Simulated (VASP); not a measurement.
# HfSi (Pnma) in VASP: single point with LDA

Aim: the single point of HfSi with LDA.

Program: VASP 6.6.1. These are calculated values, not measurements. Logs are shortened: lines on timing, memory, paths and dates and some standing lists are left out, and cuts for length are marked.

## 1. The cell of the first run

Symmetry: Pnma, No. 62, orthorhombic system. Conventional cell: a = 6.769 Å, b = 3.728 Å, c = 5.163 Å, α = 90.00°, β = 90.00°, γ = 90.00°. Within 3.8 Å of Hf (site symmetry m) lie 7 Si at 2.66 to 2.84 Å and 10 Hf at 3.29 to 3.73 Å. Si (site symmetry m) has 2 Si at 2.43 Å and 7 Hf at 2.66 to 2.84 Å within 3.2 Å.

## 2. Single point, LDA

Input file INCAR:

```
SYSTEM = HfSi
ALGO = Normal
EDIFF = 1E-6
ENCUT = 500
GGA_COMPAT = .FALSE.
ISIF = 2
ISMEAR = 0
LASPH = .TRUE.
LCHARG = .FALSE.
LREAL = .FALSE.
LWAVE = .FALSE.
NBANDS = 38
NELM = 120
PREC = Accurate
SIGMA = 0.1
```

Input file KPOINTS:

```
k-points
0
G
  6 10 8
  0 0 0
```

Input file POSCAR:

```
HfSi
1.0
    6.7692489007      0.0000000000      0.0000000000
    0.0000000000      3.7276440672      0.0000000000
    0.0000000000      0.0000000000      5.1628451319
Hf Si
4 4
Direct
    0.6755230053      0.2500000000      0.3735495851
    0.3244769947      0.7500000000      0.6264504149
    0.8244769947      0.7500000000      0.8735495851
    0.1755230053      0.2500000000      0.1264504149
    0.5432130281      0.2500000000      0.8596066822
    0.4567869719      0.7500000000      0.1403933178
    0.9567869719      0.7500000000      0.3596066822
    0.0432130281      0.2500000000      0.6403933178
```

Potentials or basis: VASP PAW LDA potentials, release 64 (Hf_pv, Si).

The run is started by

```
$ cat potpaw_LDA.64/Hf_pv/POTCAR potpaw_LDA.64/Si/POTCAR > POTCAR
$ mpirun -np 1 vasp_std > vasp.out
```

OUTCAR:

```text
SYSTEM = HfSi
   EDIFF = 1E-6
   ENCUT = 500
   ISIF = 2
   ISMEAR = 0
   LASPH = .TRUE.
   LREAL = .FALSE.
   NELM = 120
   PREC = Accurate

 ion  position               nearest neighbor table
   1  0.676  0.250  0.374-   5 2.66   7 2.67   7 2.67   6 2.67   6 2.67   5 2.80   8 2.84   2 3.29
                             2 3.29   3 3.34   3 3.34   3 3.34   3 3.34   4 3.62   4 3.62
   2  0.324  0.750  0.626-   6 2.66   8 2.67   8 2.67   5 2.67   5 2.67   6 2.80   7 2.84   1 3.29
                             1 3.29   4 3.34   4 3.34   4 3.34   4 3.34   3 3.62   3 3.62
   3  0.824  0.750  0.874-   7 2.66   5 2.67   5 2.67   8 2.67   8 2.67   7 2.80   6 2.84   4 3.29
                             4 3.29   1 3.34   1 3.34   1 3.34   1 3.34   2 3.62   2 3.62
   4  0.176  0.250  0.126-   8 2.66   6 2.67   6 2.67   7 2.67   7 2.67   8 2.80   5 2.84   3 3.29
                             3 3.29   2 3.34   2 3.34   2 3.34   2 3.34   1 3.62   1 3.62
   5  0.543  0.250  0.860-   6 2.43   6 2.43   1 2.66   3 2.67   3 2.67   2 2.67   2 2.67   1 2.80
                             4 2.84
   6  0.457  0.750  0.140-   5 2.43   5 2.43   2 2.66   4 2.67   4 2.67   1 2.67   1 2.67   2 2.80
                             3 2.84
   7  0.957  0.750  0.360-   8 2.43   8 2.43   3 2.66   1 2.67   1 2.67   4 2.67   4 2.67   3 2.80
                             2 2.84
   8  0.043  0.250  0.640-   7 2.43   7 2.43   4 2.66   2 2.67   2 2.67   3 2.67   3 2.67   4 2.80
                             1 2.84

  LATTYP: Found a simple orthorhombic cell.
 ALAT       =     3.7276440672
 B/A-ratio  =     1.3850155859
 C/A-ratio  =     1.8159590290

  Lattice vectors:

 A1 = (   0.0000000000,   3.7276440672,   0.0000000000)
 A2 = (   0.0000000000,   0.0000000000,   5.1628451319)
 A3 = (   6.7692489007,   0.0000000000,   0.0000000000)

Analysis of symmetry for initial positions (statically):
=====================================================================
 Subroutine PRICEL returns:
 Original cell was already a primitive cell.

 Routine SETGRP: Setting up the symmetry group for a
 simple orthorhombic supercell.

 Subroutine GETGRP returns: Found  8 space group operations
 (whereof  2 operations were pure point group operations)
 out of a pool of  8 trial point group operations.

The static configuration has the point symmetry S_2 .
 The point group associated with its full space group is D_2h.

Analysis of symmetry for dynamics (positions and initial velocities):
=====================================================================
 Subroutine PRICEL returns:
 Original cell was already a primitive cell.

 Routine SETGRP: Setting up the symmetry group for a
 simple orthorhombic supercell.

 Subroutine GETGRP returns: Found  8 space group operations
 (whereof  2 operations were pure point group operations)
 out of a pool of  8 trial point group operations.

The dynamic configuration has the point symmetry S_2 .
 The point group associated with its full space group is D_2h.

 Subroutine INISYM returns: Found  8 space group operations
 (whereof  2 operations are pure point group operations),
 and found     1 'primitive' translations

----------------------------------------------------------------------------------------

                                     Primitive cell

  volume of cell :     130.2759

  direct lattice vectors                    reciprocal lattice vectors
     6.769248901  0.000000000  0.000000000     0.147726877  0.000000000  0.000000000
     0.000000000  3.727644067  0.000000000     0.000000000  0.268265956  0.000000000
     0.000000000  0.000000000  5.162845132     0.000000000  0.000000000  0.193691651

  length of vectors
     6.769248901  3.727644067  5.162845132     0.147726877  0.268265956  0.193691651

  position of ions in fractional coordinates (direct lattice)
     0.675523005  0.250000000  0.373549585
     0.324476995  0.750000000  0.626450415
     0.824476995  0.750000000  0.873549585
     0.175523005  0.250000000  0.126450415
     0.543213028  0.250000000  0.859606682
     0.456786972  0.750000000  0.140393318
     0.956786972  0.750000000  0.359606682
     0.043213028  0.250000000  0.640393318

  ion indices of the primitive-cell ions
   primitive index   ion index
                 1           1
                 2           2
                 3           3
                 4           4
                 5           5
                 6           6
                 7           7
                 8           8

----------------------------------------------------------------------------------------

 KPOINTS: k-points

Automatic generation of k-mesh.
 Grid dimensions read from file:
 generate k-points for:    6   10    8

 Generating k-lattice:

  Cartesian coordinates                     Fractional coordinates (reciprocal lattice)
     0.024621146  0.000000000  0.000000000     0.166666667  0.000000000  0.000000000
     0.000000000  0.026826596  0.000000000     0.000000000  0.100000000  0.000000000
     0.000000000  0.000000000  0.024211456     0.000000000  0.000000000  0.125000000

  Length of vectors
     0.024621146  0.026826596  0.024211456

  Shift w.r.t. Gamma in fractional coordinates (k-lattice)
     0.000000000  0.000000000  0.000000000

 Subroutine IBZKPT returns following result:
 ===========================================

 Found    120 irreducible k-points:

 Following reciprocal coordinates:
            Coordinates               Weight
  0.000000  0.000000  0.000000      1.000000
  0.166667  0.000000  0.000000      2.000000
  0.333333  0.000000  0.000000      2.000000
  0.500000  0.000000  0.000000      1.000000
  0.000000  0.100000  0.000000      2.000000
  0.166667  0.100000  0.000000      4.000000
[... 16 lines left out ...]
  0.333333  0.500000  0.000000      2.000000
  0.500000  0.500000  0.000000      1.000000
 [... further k-points ...]
   k-points           NKPTS =    120   k-points in BZ     NKDIM =    120   number of bands    NBANDS=     38
   number of dos      NEDOS =    301   number of ions     NIONS =      8
   total plane-waves  NPLWV =  56000
   dimension x,y,z NGX =    50 NGY =   28 NGZ =   40
   dimension x,y,z NGXF=   100 NGYF=   56 NGZF=   80
   ions per type =               4   4
   NGX,Y,Z   is equivalent  to a cutoff of  12.28, 12.49, 12.88 a.u.
   NGXF,Y,Z  is equivalent  to a cutoff of  24.56, 24.97, 25.76 a.u.
 SYSTEM =  HfSi
   PREC   = accura    normal or accurate (medium, high low for compatibility)
   ISTART =      0    job   : 0-new  1-cont  2-samecut
   ICHARG =      2    charge: 1-file 2-atom 10-const
   ISPIN  =      1    spin polarized calculation?
   LNONCOLLINEAR =      F non collinear calculations
   LSORBIT =      F    spin-orbit coupling
   LASPH  =      T    aspherical Exc in radial PAW
   ENCUT  =  500.0 eV  36.75 Ry    6.06 a.u.  12.34  6.80  9.41*2*pi/ulx,y,z
   NELM   =    120;   NELMIN=  2; NELMDL= -5     # of ELM steps
   EDIFF  = 0.1E-05   stopping-criterion for ELM
   LREAL  =      F    real-space projection
   EDIFFG = 0.1E-04   stopping-criterion for IOM
   NSW    =      0    number of steps for IOM
   IBRION =     -1    ionic relax: 0-MD 1-quasi-New 2-CG
   NFREE  =      0    steps in history (QN), initial steepest desc. (CG)
   ISIF   =      2    stress and relaxation
   ISYM   =      2    0-nonsym 1-usesym 2-fastsym
   POTIM  = 0.5000    time-step for ionic-motion
   TEBEG  =    0.0;   TEEND  =   0.0 temperature during run
   PSTRESS=    0.0 pullay stress
   NELECT =      56.0000    total number of electrons
   NUPDOWN=      -1.0000    fix difference up-down
   EMIN   =  10.00;   EMAX   =-10.00  energy-range for DOS
   EFERMI =   0.00;   METHOD = LEGACY
   ISMEAR =     0;   SIGMA  =   0.10  broadening in eV -4-tet -1-fermi 0-gaus
   EFERMI_NEDOS =   21; number of points for ismear=-14 and -15
   IALGO  =     38    algorithm
   IMIX   =      4    mixing-type and parameters
     AMIX     =   0.40;   BMIX     =  1.00
     AMIX_MAG =   1.60;   BMIX_MAG =  1.00
  volume/ion in A,a.u.               =      16.28       109.89
  Fermi-wavevector in a.u.,A,eV,Ry     =   1.235519  2.334793 20.769398  1.526508
  Thomas-Fermi vector in A             =   2.370165
   LORBIT       =      0    0 simple, 1 ext, 2 COOP (PROOUT), +10 PAW based schemes
   GGA     = CA    functional components
   LHFCALC =     F    Hartree Fock is set to
   AEXX    =    0.0000 exact exchange contribution
   IVDW    =     0    specifies the selected vdW correction
   LEPSILON=     F    determine dielectric tensor
   LRPA    =     F    only Hartree local field effects (RPA)
 non-spin polarized calculation
 Gauss-broadening in eV      SIGMA  =   0.10
  energy-cutoff  :      500.00
  volume of cell :      130.28
 maximum number of plane-waves:      3350
 NGX is ok and might be reduce to    50

 number of electron      55.9999998 magnetization

 Free energy of the ion-electron system (eV)
  ---------------------------------------------------
  ext. energy  EPLUGINS =         0.00000000
  ---------------------------------------------------
  free energy    TOTEN  =       -73.90984906 eV

  energy without entropy =      -73.90179193  energy(sigma->0) =      -73.90582049

 E-fermi :   7.8119     XC(G=0): -11.9013

 val. band max:        7.8026506680   @ k =   0.0000   0.1000   0.3750
 cond. band min:       7.8208975192   @ k =   0.1667   0.2000   0.3750
 fundamental gap:      0.0182468512
 Fermi energy:         7.8119218179

 k-point     1 :       0.0000    0.0000    0.0000
  band No.  band energies     occupation
      1     -22.6247      2.00000
      2     -22.6241      2.00000
      3     -22.5815      2.00000
      4     -22.4921      2.00000
      5     -22.4856      2.00000
      6     -22.4606      2.00000
[... 30 lines left out ...]
     37      11.2134      0.00000
     38      11.6947      0.00000
[... 941 lines left out ...]
     37      11.7347      0.00000
     38      11.7347      0.00000

 [... further k-points ...]

------------------------ aborting loop because EDIFF is reached ----------------------------------------

  FORCE on cell =-STRESS in cart. coord.  units (eV):
  Direction    XX          YY          ZZ          XY          YZ          ZX
  --------------------------------------------------------------------------------------
  -------------------------------------------------------------------------------------
  Total        0.4736826      0.3854482      0.4415078      0.0000000      0.0000000      0.0000000
  in kB        5.8255101      4.7403734      5.4298143      0.0000000      0.0000000      0.0000000
  external PRESSURE =       5.3318993 kB  Pullay stress =       0.0000000 kB

 VOLUME and BASIS-vectors are now :
 -----------------------------------------------------------------------------
  energy-cutoff  :      500.00
  volume of cell :      130.28
      direct lattice vectors                 reciprocal lattice vectors
     6.769248901  0.000000000  0.000000000     0.147726877  0.000000000  0.000000000
     0.000000000  3.727644067  0.000000000     0.000000000  0.268265956  0.000000000
     0.000000000  0.000000000  5.162845132     0.000000000  0.000000000  0.193691651

 POSITION                                       TOTAL-FORCE (eV/Angst)
 -----------------------------------------------------------------------------------
      4.57278      0.93191      1.92858         0.001259      0.000000      0.005431
      2.19647      2.79573      3.23427        -0.001259      0.000000     -0.005431
      5.58109      2.79573      4.51000        -0.001259     -0.000000      0.005431
      1.18816      0.93191      0.65284         0.001259     -0.000000     -0.005431
      3.67714      0.93191      4.43802        -0.009146      0.000000      0.020123
      3.09210      2.79573      0.72483         0.009146      0.000000     -0.020123
      6.47673      2.79573      1.85659         0.009146      0.000000      0.020123
      0.29252      0.93191      3.30625        -0.009146      0.000000     -0.020123
 -----------------------------------------------------------------------------------
    total drift:                               -0.000000      0.000000      0.000000

  FREE ENERGIE OF THE ION-ELECTRON SYSTEM (eV)
  ---------------------------------------------------
  free  energy   TOTEN  =       -73.9098490590 eV

  energy  without entropy=      -73.9017919271  energy(sigma->0) =      -73.90582049
```

Run time: 9.8 min. Hardware: 1 thread of Oxide Virtual Turin-like, shared host; peak memory 0.46 GiB.

What came out:

```yaml
Free_energy: -73.9098 eV
Pressure: 0.5 GPa
Largest_force: 0.022 eV/Å
Band_gap_on_the_k_mesh: zero (bands 28 and 29 overlap by 0.38 eV)
```

Forces on the atoms (eV/Å):
```
Hf   0.001  0.000  0.005
Hf  -0.001  0.000 -0.005
Hf  -0.001  0.000  0.005
Hf   0.001  0.000 -0.005
Si  -0.009  0.000  0.020
Si   0.009  0.000 -0.020
Si   0.009  0.000  0.020
Si  -0.009  0.000 -0.020
```

Levels at points of the mesh, in eV from the Fermi level:
```
           k point  band 25  band 26  band 27  band 28  band 29  band 30  band 31  band 32
(0.00, 0.00, 0.00)    -0.86    -0.55    -0.36    -0.27     0.40     0.67     0.89     1.28
(0.50, 0.00, 0.00)    -0.96    -0.96    -0.60    -0.60     0.12     0.12     1.11     1.11
(0.00, 0.50, 0.00)    -2.13    -2.13    -1.65    -1.65     2.17     2.17     2.62     2.62
(0.50, 0.50, 0.00)    -2.02    -2.02    -2.02    -2.02     2.97     2.97     2.97     2.97
(0.00, 0.00, 0.50)    -1.24    -1.24    -0.19    -0.19     0.90     0.90     1.00     1.00
(0.50, 0.00, 0.50)    -1.25    -1.25    -0.79    -0.79     0.57     0.57     1.32     1.32
(0.00, 0.50, 0.50)    -0.82    -0.82    -0.61    -0.61    -0.08    -0.08     0.88     0.88
(0.50, 0.50, 0.50)    -1.73    -1.73    -1.73    -1.73     1.98     1.98     1.98     1.98
```

Caveat: spin-orbit coupling is left out, which moves the levels of the heavy elements.
